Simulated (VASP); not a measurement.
**CaCd2Sb2: single point with r2SCAN**

System: CaCd2Sb2.

```
Cd Sb Ca
1.0
     5.18972    0.18332   -0.36313
    -0.24056    4.65684    0.76003
     0.03302    0.44835    6.24287
Cd Sb Ca
2 2 1
Direct
  0.97382 0.42107 0.08090
  0.83914 0.81906 0.36095
  0.35870 0.12275 0.41820
  0.89871 0.01768 0.77965
  0.45549 0.51908 0.76794
```

```
Program                : VASP 6.6.1
Task                   : single point
Functional             : r2SCAN
Potentials or basis    : VASP PAW PBE potentials, release 64 (Cd, Sb, Ca_sv)
Cutoff                 : 520 eV
k mesh                 : 4 × 4 × 3, shifted
Occupations            : methfessel-paxton, width 0.0335 eV
Spin                   : no spin polarisation
Dipole correction      : no
Further INCAR settings : ALGO = Normal; EDIFF = 1e-06; NBANDS = 30
```

```json
{
 "Pressure": "-0.6 GPa",
 "Largest force": "1.027 eV/Å",
 "Band gap on the k mesh": "zero (bands 22 and 23 overlap by 0.87 eV)"
}
```

Forces on the atoms (eV/Å):
```
Cd   0.027  0.092  0.507
Cd   0.008 -0.178 -0.562
Sb  -0.206  0.354 -0.684
Sb   0.603 -0.176  0.813
Ca  -0.431 -0.093 -0.074
```

Stress tensor (GPa, compression positive):
```
 0.21  0.36  0.30
 0.36 -3.25  0.26
 0.30  0.26  1.29
```

Levels at points of the mesh, in eV from the Fermi level:
```csv
k point,band 19,band 20,band 21,band 22,band 23,band 24,band 25,band 26
"(0.00, 0.12, 0.00)",-2.92,-1.81,-1.19,-0.26,0.11,1.33,1.81,2.13
```

It took 5.5 min on 1 thread of Intel Xeon 8481C, on a shared host, peak memory 0.34 GiB.

Caveat: the PAW data sets were made with another functional, which shifts forces and pressure a little; spin-orbit coupling is left out, which moves the levels of the heavy elements.
